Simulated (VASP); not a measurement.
# Er (P6_3/mmc) in VASP: further runs

The runs below take Er through single point, with PBE.

Program: VASP 6.6.1. These are calculated values, not measurements. Logs are shortened: lines on timing, memory, paths and dates and some standing lists are left out, and cuts for length are marked.

### 1 The cell of the first run

Symmetry: P6_3/mmc, No. 194, hexagonal system. The conventional cell has a = 3.689 Å, b = 3.689 Å, c = 5.879 Å, α = 90.00°, β = 90.00°, γ = 120.00°. Within 4.8 Å of Er (site symmetry -6m2) lie 12 Er at 3.63 to 3.69 Å.

### 2 Single point, PBE, collinear spin, ferromagnetic start

Contents of INCAR:

```
SYSTEM = Er
ALGO = Normal
EDIFF = 1E-6
ENCUT = 600
GGA = PE
GGA_COMPAT = .FALSE.
ISIF = 2
ISMEAR = -1
ISPIN = 2
LASPH = .TRUE.
LCHARG = .FALSE.
LMAXMIX = 6
LORBIT = 11
LREAL = .FALSE.
LWAVE = .FALSE.
MAGMOM = 2.375 2.375
NBANDS = 33
NELM = 200
PREC = Accurate
SIGMA = 0.1
```

Contents of KPOINTS:

```
k-points
0
G
  5 5 3
  0 0 0
```

Contents of POSCAR:

```
Er
1.0
    3.6887057736      0.0000000000      0.0000000000
   -1.8443528868      3.1945129070      0.0000000000
    0.0000000000      0.0000000000      5.8791547985
Er
2
Direct
    0.3333333333      0.6666666667      0.2500000000
    0.6666666667      0.3333333333      0.7500000000
```

Potentials or basis: VASP PAW PBE potentials, release 64 (Er).

Run with:

```bash
$ cat potpaw_PBE.64/Er/POTCAR > POTCAR
$ mpirun -np 1 vasp_std > vasp.out
```

OUTCAR:

```text
SYSTEM = Er
   EDIFF = 1E-6
   ENCUT = 600
   GGA = PE
   ISIF = 2
   ISMEAR = -1
   ISPIN = 2
   LASPH = .TRUE.
   LORBIT = 11
   LREAL = .FALSE.
   NELM = 200
   PREC = Accurate

 ion  position               nearest neighbor table
   1  0.333  0.667  0.250-   2 3.63   2 3.63   2 3.63   2 3.63   2 3.63   2 3.63
   2  0.667  0.333  0.750-   1 3.63   1 3.63   1 3.63   1 3.63   1 3.63   1 3.63

  LATTYP: Found a hexagonal cell.
 ALAT       =     3.6887057736
 C/A-ratio  =     1.5938258997

  Lattice vectors:

 A1 = (   3.6887057736,   0.0000000000,   0.0000000000)
 A2 = (  -1.8443528868,   3.1945129070,   0.0000000000)
 A3 = (   0.0000000000,   0.0000000000,   5.8791547985)

Analysis of symmetry for initial positions (statically):
=====================================================================
 Subroutine PRICEL returns:
 Original cell was already a primitive cell.

 Routine SETGRP: Setting up the symmetry group for a
 hexagonal supercell.

 Subroutine GETGRP returns: Found 24 space group operations
 (whereof 12 operations were pure point group operations)
 out of a pool of 24 trial point group operations.

The static configuration has the point symmetry D_3d.
 The point group associated with its full space group is D_6h.

Analysis of symmetry for dynamics (positions and initial velocities):
=====================================================================
 Subroutine PRICEL returns:
 Original cell was already a primitive cell.

 Routine SETGRP: Setting up the symmetry group for a
 hexagonal supercell.

 Subroutine GETGRP returns: Found 24 space group operations
 (whereof 12 operations were pure point group operations)
 out of a pool of 24 trial point group operations.

The dynamic configuration has the point symmetry D_3d.
 The point group associated with its full space group is D_6h.

Analysis of structural, dynamic, and magnetic symmetry:
=====================================================================
 Subroutine PRICEL returns:
 Original cell was already a primitive cell.

 Routine SETGRP: Setting up the symmetry group for a
 hexagonal supercell.

 Subroutine GETGRP returns: Found 24 space group operations
 (whereof 12 operations were pure point group operations)
 out of a pool of 24 trial point group operations.

The overall configuration has the point symmetry D_3d.
 The point group associated with its full space group is D_6h.

 Subroutine INISYM returns: Found 24 space group operations
 (whereof 12 operations are pure point group operations),
 and found     1 'primitive' translations

----------------------------------------------------------------------------------------

                                     Primitive cell

  volume of cell :      69.2777

  direct lattice vectors                    reciprocal lattice vectors
     3.688705774  0.000000000  0.000000000     0.271097795  0.156518385  0.000000000
    -1.844352887  3.194512907  0.000000000     0.000000000  0.313036769  0.000000000
     0.000000000  0.000000000  5.879154799     0.000000000  0.000000000  0.170092477

  length of vectors
     3.688705774  3.688705774  5.879154799     0.313036769  0.313036769  0.170092477

  position of ions in fractional coordinates (direct lattice)
     0.333333333  0.666666667  0.250000000
     0.666666667  0.333333333  0.750000000

  ion indices of the primitive-cell ions
   primitive index   ion index
                 1           1
                 2           2

----------------------------------------------------------------------------------------

 KPOINTS: k-points

Automatic generation of k-mesh.
 Grid dimensions read from file:
 generate k-points for:    5    5    3

 Generating k-lattice:

  Cartesian coordinates                     Fractional coordinates (reciprocal lattice)
     0.054219559  0.031303677  0.000000000     0.200000000 -0.000000000  0.000000000
     0.000000000  0.062607354  0.000000000     0.000000000  0.200000000  0.000000000
     0.000000000  0.000000000  0.056697492     0.000000000  0.000000000  0.333333333

  Length of vectors
     0.062607354  0.062607354  0.056697492

  Shift w.r.t. Gamma in fractional coordinates (k-lattice)
     0.000000000  0.000000000  0.000000000

 Subroutine IBZKPT returns following result:
 ===========================================

 Found     10 irreducible k-points:

 Following reciprocal coordinates:
            Coordinates               Weight
  0.000000  0.000000  0.000000      1.000000
  0.200000  0.000000  0.000000      6.000000
  0.400000  0.000000  0.000000      6.000000
  0.200000  0.200000  0.000000      6.000000
  0.400000  0.200000  0.000000      6.000000
  0.000000  0.000000  0.333333      2.000000
  0.200000  0.000000  0.333333     12.000000
  0.400000  0.000000  0.333333     12.000000
  0.200000  0.200000  0.333333     12.000000
  0.400000  0.200000  0.333333     12.000000
   k-points           NKPTS =     10   k-points in BZ     NKDIM =     10   number of bands    NBANDS=     33
   number of dos      NEDOS =    301   number of ions     NIONS =      2
   total plane-waves  NPLWV =  43200
   dimension x,y,z NGX =    30 NGY =   30 NGZ =   48
   dimension x,y,z NGXF=    60 NGYF=   60 NGZF=   96
   ions per type =               2
   NGX,Y,Z   is equivalent  to a cutoff of  13.52, 13.52, 13.57 a.u.
   NGXF,Y,Z  is equivalent  to a cutoff of  27.04, 27.04, 27.15 a.u.
 SYSTEM =  Er
   PREC   = accura    normal or accurate (medium, high low for compatibility)
   ISTART =      0    job   : 0-new  1-cont  2-samecut
   ICHARG =      2    charge: 1-file 2-atom 10-const
   ISPIN  =      2    spin polarized calculation?
   LNONCOLLINEAR =      F non collinear calculations
   LSORBIT =      F    spin-orbit coupling
   LASPH  =      T    aspherical Exc in radial PAW
   ENCUT  =  600.0 eV  44.10 Ry    6.64 a.u.   7.37  7.37 11.74*2*pi/ulx,y,z
   NELM   =    200;   NELMIN=  2; NELMDL= -5     # of ELM steps
   EDIFF  = 0.1E-05   stopping-criterion for ELM
   LREAL  =      F    real-space projection
   EDIFFG = 0.1E-04   stopping-criterion for IOM
   NSW    =      0    number of steps for IOM
   IBRION =     -1    ionic relax: 0-MD 1-quasi-New 2-CG
   NFREE  =      0    steps in history (QN), initial steepest desc. (CG)
   ISIF   =      2    stress and relaxation
   ISYM   =      2    0-nonsym 1-usesym 2-fastsym
   POTIM  = 0.5000    time-step for ionic-motion
   TEBEG  =    0.0;   TEEND  =   0.0 temperature during run
   PSTRESS=    0.0 pullay stress
   NELECT =      44.0000    total number of electrons
   NUPDOWN=      -1.0000    fix difference up-down
   EMIN   =  10.00;   EMAX   =-10.00  energy-range for DOS
   EFERMI =   0.00;   METHOD = LEGACY
   ISMEAR =    -1;   SIGMA  =   0.10  broadening in eV -4-tet -1-fermi 0-gaus
   EFERMI_NEDOS =   21; number of points for ismear=-14 and -15
   IALGO  =     38    algorithm
   IMIX   =      4    mixing-type and parameters
     AMIX     =   0.40;   BMIX     =  1.00
     AMIX_MAG =   1.60;   BMIX_MAG =  1.00
  volume/ion in A,a.u.               =      34.64       233.75
  Fermi-wavevector in a.u.,A,eV,Ry     =   1.407217  2.659255 26.943085  1.980261
  Thomas-Fermi vector in A             =   2.529499
   LORBIT       =     11    0 simple, 1 ext, 2 COOP (PROOUT), +10 PAW based schemes
   GGA     = PE    functional components
   LHFCALC =     F    Hartree Fock is set to
   AEXX    =    0.0000 exact exchange contribution
   IVDW    =     0    specifies the selected vdW correction
   LEPSILON=     F    determine dielectric tensor
   LRPA    =     F    only Hartree local field effects (RPA)
 spin polarized calculation
  energy-cutoff  :      600.00
  volume of cell :       69.28
 maximum number of plane-waves:      2340
 NGX is ok and might be reduce to    30

 number of electron      43.9999999 magnetization       4.5500295

 Free energy of the ion-electron system (eV)
  ---------------------------------------------------
  ext. energy  EPLUGINS =         0.00000000
  ---------------------------------------------------
  free energy    TOTEN  =       -10.38554368 eV

  energy without entropy =       -9.95142659  energy(sigma->0) =      -10.16848513

 E-fermi :   2.0513     XC(G=0):  -9.6376

 val. band max:        2.0467491279   @ k =   0.2000   0.2000   0.0000
 cond. band min:       2.0565635765   @ k =   0.2000   0.0000   0.3333
 fundamental gap:      0.0098144486
 Fermi energy:         2.0512592808

 spin component 1

 k-point     1 :       0.0000    0.0000    0.0000
  band No.  band energies     occupation
      1     -47.4370      1.00000
      2     -47.4073      1.00000
      3     -21.7616      1.00000
      4     -21.4050      1.00000
      5     -21.4050      1.00000
      6     -21.3378      1.00000
[... 25 lines left out ...]
     32       5.7117      0.00000
     33       7.6953      0.00000
[... 292 lines left out ...]
      2     -47.4037      1.00000
      3     -21.7111      1.00000
      4     -21.6787      1.00000
      5     -21.5636      1.00000
      6     -21.5025      1.00000
[... 25 lines left out ...]
     32       7.8724      0.00000
     33       8.4532      0.00000
 Fermi energy:         2.0512592808

 spin component 2

 k-point     1 :       0.0000    0.0000    0.0000
  band No.  band energies     occupation
      1     -46.3914      1.00000
      2     -46.3586      1.00000
      3     -21.0663      1.00000
      4     -20.6815      1.00000
      5     -20.6815      1.00000
      6     -20.6084      1.00000
[... 25 lines left out ...]
     32       5.8677      0.00000
     33       7.9114      0.00000
[... 293 lines left out ...]
      3     -21.0179      1.00000
      4     -20.9826      1.00000
      5     -20.8551      1.00000
      6     -20.7882      1.00000
[... 25 lines left out ...]
     32       8.1093      0.00000
     33       8.6449      0.00000

------------------------ aborting loop because EDIFF is reached ----------------------------------------

  FORCE on cell =-STRESS in cart. coord.  units (eV):
  Direction    XX          YY          ZZ          XY          YZ          ZX
  --------------------------------------------------------------------------------------
  -------------------------------------------------------------------------------------
  Total       -0.0262630     -0.0262630      0.0256058      0.0000000      0.0000000      0.0000000
  in kB       -0.6073813     -0.6073813      0.5921818      0.0000000      0.0000000      0.0000000
  external PRESSURE =      -0.2075269 kB  Pullay stress =       0.0000000 kB

 VOLUME and BASIS-vectors are now :
 -----------------------------------------------------------------------------
  energy-cutoff  :      600.00
  volume of cell :       69.28
      direct lattice vectors                 reciprocal lattice vectors
     3.688705774  0.000000000  0.000000000     0.271097795  0.156518385  0.000000000
    -1.844352887  3.194512907  0.000000000     0.000000000  0.313036769  0.000000000
     0.000000000  0.000000000  5.879154799     0.000000000  0.000000000  0.170092477

 POSITION                                       TOTAL-FORCE (eV/Angst)
 -----------------------------------------------------------------------------------
     -0.00000      2.12968      1.46979        -0.000000      0.000000      0.000000
      1.84435      1.06484      4.40937         0.000000     -0.000000      0.000000
 -----------------------------------------------------------------------------------
    total drift:                                0.000000     -0.000000      0.000000

  FREE ENERGIE OF THE ION-ELECTRON SYSTEM (eV)
  ---------------------------------------------------
  free  energy   TOTEN  =       -10.3855436824 eV

  energy  without entropy=       -9.9514265874  energy(sigma->0) =      -10.16848513

 total charge

# of ion       s       p       d       f       tot
--------------------------------------------------
    1        2.131   5.756   0.336  11.396  19.620
    2        2.131   5.756   0.336  11.396  19.620
--------------------------------------------------
tot          4.262  11.512   0.672  22.792  39.239

 magnetization (x)

# of ion       s       p       d       f       tot
--------------------------------------------------
    1        0.002  -0.028  -0.019   2.401   2.356
    2        0.002  -0.028  -0.019   2.401   2.356
--------------------------------------------------
tot          0.004  -0.056  -0.037   4.801   4.712
```

Wall time 5.4 min (1 thread of Intel Xeon 8481C, shared host); peak memory 0.26 GiB.

What came out:

```yaml
Free_energy: -10.3855 eV
Pressure: 0.0 GPa
Net_moment: 4.55 μB per cell
Site_moments: Er +2.36 μB
Valence_electrons_inside_the_program's_atomic_spheres: Er 19.62
```

Stress tensor (GPa, compression positive):
```
-0.06  0.00  0.00
 0.00 -0.06  0.00
 0.00  0.00  0.06
```

Levels at points of the mesh, in eV from the Fermi level:
Spin up:
```tsv
k point	band 21	band 22	band 23	band 24	band 25	band 26	band 27	band 28
(0.00, 0.00, 0.00)	-1.79	-1.79	-1.75	-1.75	0.76	2.42	2.42	2.60
```
Spin down:
```csv
k point,band 18,band 19,band 20,band 21,band 22,band 23
"(0.00, 0.00, 0.00)",-0.11,-0.07,-0.07,0.06,0.11,0.28
```

Caveat: the k points lie up to 0.39 Å⁻¹ apart; the magnetic or orbital state may not be the lowest; spin-orbit coupling is left out, which moves the levels of the heavy elements; semilocal functionals describe open f shells poorly, which spoils levels, moments and volumes. The state reached can hang on the start; a lower one may exist.

### 3 Single point, PBE, collinear spin, antiferromagnetic start

This run uses another cell than the first one, of 34.45 Å³/atom.

Contents of INCAR:

```
ALGO = Normal
EDIFF = 1E-6
ENCUT = 600
GGA = PE
GGA_COMPAT = False
ISIF = 2
ISMEAR = -1
ISPIN = 2
LASPH = True
LCHARG = True
LELF = True
LMAXMIX = 6
LORBIT = 11
LREAL = False
LVHAR = True
LWAVE = False
MAGMOM = 2.556 -2.556
NBANDS = 33
NELM = 200
PREC = Accurate
SIGMA = 0.1
```

Contents of KPOINTS:

```
k-points
0
Gamma
  5 5 3
```

Contents of POSCAR:

```
Er
1.0
    3.6758527184      0.0000000000      0.0000000000
   -1.8379263592      3.1833818347      0.0000000000
    0.0000000000      0.0000000000      5.8878121029
Er
2
Direct
    0.3333333333      0.6666666667      0.2500000000
    0.6666666667      0.3333333333      0.7500000000
```

Potentials or basis: VASP PAW PBE potentials, release 64 (Er).

Run with:

```bash
$ cat potpaw_PBE.64/Er/POTCAR > POTCAR
$ mpirun -np 1 vasp_std > vasp.out
```

Run time: 13 min. Hardware: 1 thread of Intel Xeon 8481C, shared host; peak memory 0.26 GiB.

The run converged. Its results:

* Free energy: -9.9287 eV
* Pressure: -0.5 GPa
* Band gap on the k mesh: zero (filled and empty bands overlap)
* Net moment: 0.00 μB per cell
* Site moments: Er +2.36, -2.36 μB
* Valence electrons inside the program's atomic spheres: Er 19.64

Stress tensor (GPa, compression positive):
```
-0.67  0.00  0.00
 0.00 -0.67  0.00
 0.00  0.00 -0.04
```

Levels at points of the mesh, in eV from the Fermi level:
Spin up:
```
           k point  band 20  band 21  band 22  band 23  band 24  band 25  band 26  band 27  band 28  band 29
(0.00, 0.00, 0.00)    -0.08    -0.08    -0.04    -0.04     0.02     0.84     2.54     2.54     2.74     3.22
```
Spin down:
| k point | band 21 | band 22 | band 23 | band 24 | band 25 | band 26 | band 27 | band 28 |
| --- | --- | --- | --- | --- | --- | --- | --- | --- |
| (0.00, 0.00, 0.00) | -0.08 | -0.04 | -0.04 | 0.02 | 0.84 | 2.54 | 2.54 | 2.74 |

Caveat: the k points lie up to 0.39 Å⁻¹ apart; the magnetic or orbital state may not be the lowest; the antiferromagnetic order is the one typed at the start, and another may lie lower; spin-orbit coupling is left out, which moves the levels of the heavy elements; semilocal functionals describe open f shells poorly, which spoils levels, moments and volumes. The state reached can hang on the start; a lower one may exist.

The gap in the log of VASP goes by the Fermi energy; the results here count the filled bands.